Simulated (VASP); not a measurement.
Write the native input for VASP 6.6.1 that does the following.

- Task: single point
- Functional: r2SCAN
- Potentials or basis: VASP PAW PBE potentials, release 64 (Cu)
- Cutoff: 660 eV
- k mesh: 20 × 20 × 20
- Occupations: gaussian, width 0.1 eV
- Spin: no spin polarisation
- Dipole correction: no
- Further INCAR settings: ALGO = Normal; EDIFF = 1e-06; NBANDS = 12

The system is Cu.

```
Cu
1.0
     0.00000    1.77026    1.77026
     1.77026    0.00000    1.77026
     1.77026    1.77026    0.00000
Cu
1
Cartesian
  0.0000 0.0000 0.0000
```

One way to write it, as run:

POSCAR

```
Cu
1.0
    0.0000000000      1.7702635416      1.7702635416
    1.7702635416      0.0000000000      1.7702635416
    1.7702635416      1.7702635416      0.0000000000
Cu
1
Direct
    0.0000000000      0.0000000000      0.0000000000
```

INCAR.step1

```
PREC = Accurate ; ENCUT = 660
ISMEAR = 0 ; SIGMA = 0.1
LREAL = F ; LASPH = T
NELM = 120 ; NBANDS = 12
GGA = PE ; ALGO = Normal
EDIFF = 1E-5 ; LWAVE = T
LCHARG = F ; GGA_COMPAT = F
```

INCAR.step2

```
PREC = Accurate ; ENCUT = 660
EDIFF = 1E-6 ; ISMEAR = 0
SIGMA = 0.1 ; LREAL = F
LASPH = T ; NELM = 120
ALGO = Normal ; ISIF = 2
LWAVE = F ; LCHARG = T
METAGGA = R2SCAN ; LMIXTAU = T
LELF = T ; LVHAR = T
NBANDS = 12 ; ISTART = 1
GGA_COMPAT = F
```

KPOINTS

```
Automatic mesh
0
Gamma
  20 20 20
```

Potentials or basis: VASP PAW PBE potentials, release 64 (Cu).

Run with:

```bash
$ cat potpaw_PBE.64/Cu/POTCAR > POTCAR
$ cp INCAR.step1 INCAR
$ mpirun -np 1 vasp_std > vasp.out
$ cp INCAR.step2 INCAR
$ mpirun -np 1 vasp_std > vasp.out
```

Results of the run:

| Quantity | Value |
| --- | --- |
| Pressure | 5.9 GPa |
| Band gap on the k mesh | zero (an odd number of electrons rules out a gap without spin polarisation) |

Caveat: the cell stands under pressure; the PAW data sets were made with another functional, which shifts forces and pressure a little.

It took 2.4 min on 1 thread of Intel Xeon 8481C (shared host), peak memory 0.18 GiB.
